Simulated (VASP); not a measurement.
# Fe (Im-3m) in VASP: notebook

The runs below take Fe through single point, with PBE.

Everything below comes from runs of VASP 6.6.1. Logs are shortened: lines on timing, memory, paths and dates and some standing lists are left out, and cuts for length are marked.

### Step 1. The cell of the first run

Symmetry: Im-3m, No. 229, cubic system. The conventional cell has a = 2.867 Å, b = 2.867 Å, c = 2.867 Å, α = 90.00°, β = 90.00°, γ = 90.00°. Fe (site symmetry m-3m) has 14 Fe at 2.48 to 2.87 Å within 3.3 Å.

### Step 2. Single point, PBE, collinear spin, zero start

INCAR

```
SYSTEM = Fe
PREC = Accurate
ENCUT = 600
EDIFF = 1E-6
ISMEAR = 0
SIGMA = 0.05
LREAL = .False.
LASPH = .True.
NELM = 200
ALGO = Normal
ISIF = 2
LWAVE = .False.
LCHARG = .False.
ISPIN = 2
MAGMOM = 0
LORBIT = 11
NUPDOWN = 0.0
LMAXMIX = 4
GGA = PE
NBANDS = 14
GGA_COMPAT = .False.
```

KPOINTS

```
regular mesh
0
Gamma
  13 13 13
  0 0 0
```

POSCAR

```
Fe
1.0
   -1.4333000000      1.4333000000      1.4333000000
    1.4333000000     -1.4333000000      1.4333000000
    1.4333000000      1.4333000000     -1.4333000000
Fe
1
Direct
    0.0000000000      0.0000000000      0.0000000000
```

Potentials or basis: VASP PAW PBE potentials, release 64 (Fe).

Command:

```bash
$ cat potpaw_PBE.64/Fe/POTCAR > POTCAR
$ mpirun -np 1 vasp_std > vasp.out
```

OUTCAR:

```text
SYSTEM = Fe
   PREC = Accurate
   ENCUT = 600
   EDIFF = 1E-6
   ISMEAR = 0
   LREAL = .False.
   LASPH = .True.
   NELM = 200
   ISIF = 2
   ISPIN = 2
   LORBIT = 11
   NUPDOWN = 0.0
   GGA = PE

 ion  position               nearest neighbor table
   1  0.000  0.000  0.000-

  LATTYP: Found a body centered cubic cell.
 ALAT       =     2.8666000000

  Lattice vectors:

 A1 = (  -1.4333000000,   1.4333000000,   1.4333000000)
 A2 = (   1.4333000000,  -1.4333000000,   1.4333000000)
 A3 = (   1.4333000000,   1.4333000000,  -1.4333000000)

Analysis of symmetry for initial positions (statically):
=====================================================================
 Subroutine PRICEL returns:
 Original cell was already a primitive cell.

 Routine SETGRP: Setting up the symmetry group for a
 body centered cubic supercell.

 Subroutine GETGRP returns: Found 48 space group operations
 (whereof 48 operations were pure point group operations)
 out of a pool of 48 trial point group operations.

The static configuration has the point symmetry O_h .

Analysis of symmetry for dynamics (positions and initial velocities):
=====================================================================
 Subroutine PRICEL returns:
 Original cell was already a primitive cell.

 Routine SETGRP: Setting up the symmetry group for a
 body centered cubic supercell.

 Subroutine GETGRP returns: Found 48 space group operations
 (whereof 48 operations were pure point group operations)
 out of a pool of 48 trial point group operations.

The dynamic configuration has the point symmetry O_h .

Analysis of structural, dynamic, and magnetic symmetry:
=====================================================================
 Subroutine PRICEL returns:
 Original cell was already a primitive cell.

 Routine SETGRP: Setting up the symmetry group for a
 body centered cubic supercell.

 Subroutine GETGRP returns: Found 48 space group operations
 (whereof 48 operations were pure point group operations)
 out of a pool of 48 trial point group operations.

The overall configuration has the point symmetry O_h .

 Subroutine INISYM returns: Found 48 space group operations
 (whereof 48 operations are pure point group operations),
 and found     1 'primitive' translations

----------------------------------------------------------------------------------------

                                     Primitive cell

[... 125 lines left out ...]

 number of electron       7.9999997 magnetization       0.0000000

 number of electron       7.9999997 magnetization      -0.0000000

 Free energy of the ion-electron system (eV)
  ---------------------------------------------------
  ext. energy  EPLUGINS =         0.00000000
  ---------------------------------------------------
  free energy    TOTEN  =        -7.65425206 eV

  energy without entropy =       -7.64880900  energy(sigma->0) =       -7.65153053

 E-fermi :   5.5105     XC(G=0): -12.9593

 val. band max:        5.5088678534   @ k =   0.3077   0.1538   0.0769
 cond. band min:       5.5230041360   @ k =   0.1538   0.0769   0.0769
 fundamental gap:      0.0141362825
 Fermi energy:         5.5105432737

 spin component 1

 k-point     1 :       0.0000    0.0000    0.0000
  band No.  band energies     occupation
      1      -2.7028      1.00000
      2       3.9923      1.00000
      3       3.9923      1.00000
      4       3.9923      1.00000
      5       5.4739      0.84977
      6       5.4739      0.84975
      7      30.0078      0.00000
      8      30.0078      0.00000
      9      30.0078      0.00000
     10      35.0165      0.00000
     11      35.0165      0.00000
     12      37.3314      0.00000
     13      37.3314      0.00000
     14      37.3319      0.00000
[... 379 lines left out ...]
      3       3.4632      1.00000
      4       5.3676      0.99997
      5       5.5795      0.02557
      6       6.3110      0.00000
      7      18.7823      0.00000
      8      22.6922      0.00000
      9      24.5763      0.00000
     10      31.7523      0.00000
     11      35.8248      0.00000
     12      37.9607      0.00000
     13      39.8382      0.00000
     14      43.2345      0.00000

 [... further k-points ...]

 spin component 2

 k-point     1 :       0.0000    0.0000    0.0000
  band No.  band energies     occupation
      1      -2.7028      1.00000
      2       3.9923      1.00000
      3       3.9923      1.00000
      4       3.9923      1.00000
      5       5.4739      0.84977
      6       5.4739      0.84975
      7      30.0078      0.00000
      8      30.0078      0.00000
      9      30.0078      0.00000
     10      35.0165      0.00000
     11      35.0165      0.00000
     12      37.3314      0.00000
     13      37.3314      0.00000
     14      37.3348      0.00000
[... 379 lines left out ...]
      3       3.4632      1.00000
      4       5.3676      0.99997
      5       5.5795      0.02557
      6       6.3109      0.00000
      7      18.7823      0.00000
      8      22.6923      0.00000
      9      24.5763      0.00000
     10      31.7523      0.00000
     11      35.8248      0.00000
     12      37.9607      0.00000
     13      39.8382      0.00000
     14      43.2345      0.00000

 [... further k-points ...]

------------------------ aborting loop because EDIFF is reached ----------------------------------------

  FORCE on cell =-STRESS in cart. coord.  units (eV):
  Direction    XX          YY          ZZ          XY          YZ          ZX
  --------------------------------------------------------------------------------------
  -------------------------------------------------------------------------------------
  Total       -1.7687424     -1.7687424     -1.7687424      0.0000000      0.0000000     -0.0000000
  in kB     -240.6045714   -240.6045714   -240.6045714      0.0000000      0.0000000     -0.0000000
  external PRESSURE =    -240.6045714 kB  Pullay stress =       0.0000000 kB

 VOLUME and BASIS-vectors are now :
 -----------------------------------------------------------------------------
  energy-cutoff  :      600.00
  volume of cell :       11.78
      direct lattice vectors                 reciprocal lattice vectors
    -1.433300000  1.433300000  1.433300000     0.000000000  0.348845322  0.348845322
     1.433300000 -1.433300000  1.433300000     0.348845322  0.000000000  0.348845322
     1.433300000  1.433300000 -1.433300000     0.348845322  0.348845322  0.000000000

 POSITION                                       TOTAL-FORCE (eV/Angst)
 -----------------------------------------------------------------------------------
      0.00000      0.00000      0.00000        -0.000000      0.000000     -0.000000
 -----------------------------------------------------------------------------------
    total drift:                                0.000000     -0.000000      0.000000

  FREE ENERGIE OF THE ION-ELECTRON SYSTEM (eV)
  ---------------------------------------------------
  free  energy   TOTEN  =        -7.6542520562 eV

  energy  without entropy=       -7.6488090049  energy(sigma->0) =       -7.65153053

 total charge

# of ion       s       p       d       tot
------------------------------------------
    1        0.462   0.494   6.232   7.188

 magnetization (x)

# of ion       s       p       d       tot
------------------------------------------
    1       -0.000   0.000  -0.000  -0.000
```

stdout:

```text
POSCAR found type information on POSCAR Fe
 POSCAR found :  1 types and       1 ions
 scaLAPACK will be used
 LDA part: xc-table for (Slater+PW92), standard interpolation
 POSCAR, INCAR and KPOINTS ok, starting setup
 FFT: planning ... GRIDC
 FFT: planning ... GRID_SOFT
 FFT: planning ... GRID
 WAVECAR not read
 entering main loop
```

Run time: 27 s. Hardware: 1 thread of Intel Xeon (Emerald Rapids), shared host; peak memory 0.15 GiB.

What came out:

- Free energy: -7.6543 eV
- Pressure: -24.1 GPa
- Net moment: 0.00 μB per cell
- Valence electrons inside the program's atomic spheres: Fe 7.19

Caveat: the cell stands under tension; the total moment is fixed, so each spin has its own Fermi level.

### Step 3. Single point, PBE, collinear spin, ferromagnetic start

INCAR

```
ALGO = Normal
EDIFF = 1E-6
ENCUT = 600
GGA = PE
GGA_COMPAT = F
ISIF = 2
ISMEAR = 0
ISPIN = 2
LASPH = T
LCHARG = T
LELF = T
LMAXMIX = 4
LORBIT = 11
LREAL = F
LVHAR = T
LWAVE = F
MAGMOM = 3.51
NBANDS = 14
NELM = 200
NUPDOWN = 3.51
PREC = Accurate
SIGMA = 0.05
```

KPOINTS

```
k-points
0
Gamma
  13 13 13
```

POSCAR is that of step 2.

Potentials or basis: VASP PAW PBE potentials, release 64 (Fe).

Command:

```bash
$ cat potpaw_PBE.64/Fe/POTCAR > POTCAR
$ mpirun -np 1 vasp_std > vasp.out
```

OUTCAR:

```text
EDIFF = 1E-6
   ENCUT = 600
   GGA = PE
   ISIF = 2
   ISMEAR = 0
   ISPIN = 2
   LASPH = T
   LORBIT = 11
   LREAL = F
   NELM = 200
   NUPDOWN = 3.51
   PREC = Accurate

 ion  position               nearest neighbor table
   1  0.000  0.000  0.000-

  LATTYP: Found a body centered cubic cell.
 ALAT       =     2.8666000000

  Lattice vectors:

 A1 = (  -1.4333000000,   1.4333000000,   1.4333000000)
 A2 = (   1.4333000000,  -1.4333000000,   1.4333000000)
 A3 = (   1.4333000000,   1.4333000000,  -1.4333000000)

Analysis of symmetry for initial positions (statically):
=====================================================================
 Subroutine PRICEL returns:
 Original cell was already a primitive cell.

 Routine SETGRP: Setting up the symmetry group for a
 body centered cubic supercell.

 Subroutine GETGRP returns: Found 48 space group operations
[... 605 lines left out ...]
      6       7.5234      0.00000
      7      30.2679      0.00000
      8      30.2679      0.00000
      9      30.2679      0.00000
     10      35.5070      0.00000
     11      35.5070      0.00000
     12      38.3179      0.00000
     13      38.3179      0.00000
     14      38.8334      0.00000
[... 379 lines left out ...]
      3       4.9929      1.00000
      4       7.3909      0.00000
      5       7.6536      0.00000
      6       8.1927      0.00000
      7      19.7341      0.00000
      8      23.3745      0.00000
      9      25.4737      0.00000
     10      32.2226      0.00000
     11      36.6285      0.00000
     12      38.5136      0.00000
     13      40.4563      0.00000
     14      43.9955      0.00000

 [... further k-points ...]

------------------------ aborting loop because EDIFF is reached ----------------------------------------

  FORCE on cell =-STRESS in cart. coord.  units (eV):
  Direction    XX          YY          ZZ          XY          YZ          ZX
  --------------------------------------------------------------------------------------
  -------------------------------------------------------------------------------------
  Total        2.3677780      2.3677780      2.3677780      0.0000000      0.0000000     -0.0000000
  in kB      322.0922481    322.0922481    322.0922481      0.0000000      0.0000000     -0.0000000
  external PRESSURE =     322.0922481 kB  Pullay stress =       0.0000000 kB

 VOLUME and BASIS-vectors are now :
 -----------------------------------------------------------------------------
  energy-cutoff  :      600.00
  volume of cell :       11.78
      direct lattice vectors                 reciprocal lattice vectors
    -1.433300000  1.433300000  1.433300000     0.000000000  0.348845322  0.348845322
     1.433300000 -1.433300000  1.433300000     0.348845322  0.000000000  0.348845322
     1.433300000  1.433300000 -1.433300000     0.348845322  0.348845322  0.000000000

 POSITION                                       TOTAL-FORCE (eV/Angst)
 -----------------------------------------------------------------------------------
      0.00000      0.00000      0.00000        -0.000000      0.000000      0.000000
 -----------------------------------------------------------------------------------
    total drift:                                0.000000     -0.000000      0.000000

  FREE ENERGIE OF THE ION-ELECTRON SYSTEM (eV)
  ---------------------------------------------------
  free  energy   TOTEN  =        -7.3208669220 eV

  energy  without entropy=       -7.3183746443  energy(sigma->0) =       -7.31962078

 total charge

# of ion       s       p       d       tot
------------------------------------------
    1        0.510   0.584   6.084   7.178

 magnetization (x)

# of ion       s       p       d       tot
------------------------------------------
    1        0.031   0.129   3.230   3.390
```

stdout:

```text
POSCAR found type information on POSCAR Fe
 POSCAR found :  1 types and       1 ions
 scaLAPACK will be used
 LDA part: xc-table for (Slater+PW92), standard interpolation
 POSCAR, INCAR and KPOINTS ok, starting setup
 FFT: planning ... GRIDC
 FFT: planning ... GRID_SOFT
 FFT: planning ... GRID
 WAVECAR not read
 entering main loop
```

Wall time 22 s (1 thread of Intel Xeon (Emerald Rapids), shared host); peak memory 0.15 GiB.

Results:

```yaml
Free_energy: -7.3209 eV
Pressure: 32.2 GPa
Net_moment: 3.51 μB per cell
Site_moments: Fe +3.39 μB
Valence_electrons_inside_the_program's_atomic_spheres: Fe 7.18
```

Caveat: the cell stands under pressure; the total moment is fixed, so each spin has its own Fermi level and the state may be an excited one.

(Continued in part 2 of 2.)
